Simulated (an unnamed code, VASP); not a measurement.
# RuAuCl4 in VASP and in the unnamed code

```
Ru Au Cl
1.0
     5.24868    0.00000    0.00000
     0.00000    5.24868    0.00000
     0.00000    0.00000    5.24868
Ru Au Cl
1 1 4
Direct
  0.50000 0.50000 0.50000
  0.00000 0.00000 0.00000
  0.19778 0.19778 0.19778
  0.80222 0.80222 0.19778
  0.80222 0.19778 0.80222
  0.19778 0.80222 0.80222
```

Alike in both runs: task relaxation of cell and atoms; functional PBE; k mesh 2 × 2 × 2; occupations gaussian, width 0.15 eV; collinear spin.

```csv
,VASP,unnamed code
version,VASP 6.6.1,unnamed code
potentials or method,"VASP PAW PBE potentials, release 64 (Ru_pv, Au, Cl)","scalar-relativistic, plane waves, PAW"
plane-wave cutoff (eV),600,420
valence electrons in the cell,53,63
```

```tsv
	VASP	unnamed code	unnamed code less VASP
gap on the k mesh at the Fermi level, each at its own relaxed structure (eV)	none	none	-
net moment per atom (μB)	0.00	0.59	+0.594
size of the moment on the site where the two differ most (μB)	0.00	2.15	+2.147
relaxed volume (Å³/atom)	28.67	29.32	+0.646
relaxed length of the cell vector where the two differ most in proportion (Å)	5.562	5.603	+0.0414
```

The net moments are unlike, so the other rows may belong to different states. Site moments also hang on the region over which each program counts them. A gap of «none» marks a metal or a gap that the smearing closes. VASP's potentials hold 53 valence electrons a cell and the unnamed code's 63, so a difference there can come from the potentials and not from the codes.

The k mesh is coarse, so the values compare programs but aren't converged. Spin-orbit coupling is off throughout. Noted on VASP's run: the volume moved by over 15 %.

How long it took:

|  | VASP | unnamed code |
| --- | --- | --- |
| wall time | not given | 64 s |
| run on | 1 core | 1 thread |
| processor | Intel Xeon 8259CL | Intel Xeon at 2.5 GHz (Skylake/Cascade Lake) |
| launch command | `mpirun -np 1 vasp_std > vasp.out` | `dft run input.yaml --threads 1 --pin off --max-ram 2560MiB --backend cpu --events-out ev --progress --plain --runs-dir out` |

Each run was timed once on a shared host, so it is rough. The unnamed code's time covers its whole relaxation, of 8 steps. The unnamed code was a development build.
